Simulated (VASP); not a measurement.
Here is a VASP 6.6.1 calculation.

File POSCAR:

```
Ni
1.0
    0.0000000000      1.7855000000      1.7855000000
    1.7855000000      0.0000000000      1.7855000000
    1.7855000000      1.7855000000      0.0000000000
Ni
1
Direct
    0.0000000000      0.0000000000      0.0000000000
```

The input INCAR.step1:

```
SYSTEM = Ni
ALGO = Normal
EDIFF = 1E-5
ENCUT = 660
GGA = PE
GGA_COMPAT = .FALSE.
ISMEAR = 0
ISPIN = 2
LASPH = .TRUE.
LCHARG = .FALSE.
LMAXMIX = 4
LREAL = .FALSE.
LWAVE = .TRUE.
MAGMOM = 2
NBANDS = 15
NELM = 200
PREC = Accurate
SIGMA = 0.3
```

Contents of INCAR.step2:

```
SYSTEM = Ni
ALGO = Normal
EDIFF = 1E-6
ENCUT = 660
GGA_COMPAT = .FALSE.
ISIF = 2
ISMEAR = 0
ISPIN = 2
ISTART = 1
LASPH = .TRUE.
LCHARG = .TRUE.
LELF = .TRUE.
LMAXMIX = 4
LMIXTAU = .TRUE.
LORBIT = 11
LREAL = .FALSE.
LVHAR = .TRUE.
LWAVE = .FALSE.
MAGMOM = 2
METAGGA = R2SCAN
NBANDS = 15
NELM = 200
PREC = Accurate
SIGMA = 0.3
```

Contents of KPOINTS:

```
k-points
0
G
  12 12 12
  0 0 0
```

Potentials or basis: VASP PAW PBE potentials, release 64 (Ni).

Command:

```sh
$ cat potpaw_PBE.64/Ni/POTCAR > POTCAR
$ cp INCAR.step1 INCAR
$ mpirun -np 1 vasp_std > vasp.out
$ cp INCAR.step2 INCAR
$ mpirun -np 1 vasp_std > vasp.out
```

**Question.** Predict the pressure.

**Answer.** -13.5 GPa.

**Question.** What does it give for the net moment?

**Answer.** 0.74 μB per cell.

**Question.** Predict the site moments.

**Answer.** Ni +0.77 μB.

Caveat: the cell stands under tension; so wide a smearing shifts energies and pressures; the PAW data sets were made with another functional, which shifts forces and pressure a little.

Run time: the r2SCAN single point behind this took 98 s of wall time on one MPI rank of Intel Xeon (Emerald Rapids). The host was shared with other jobs.
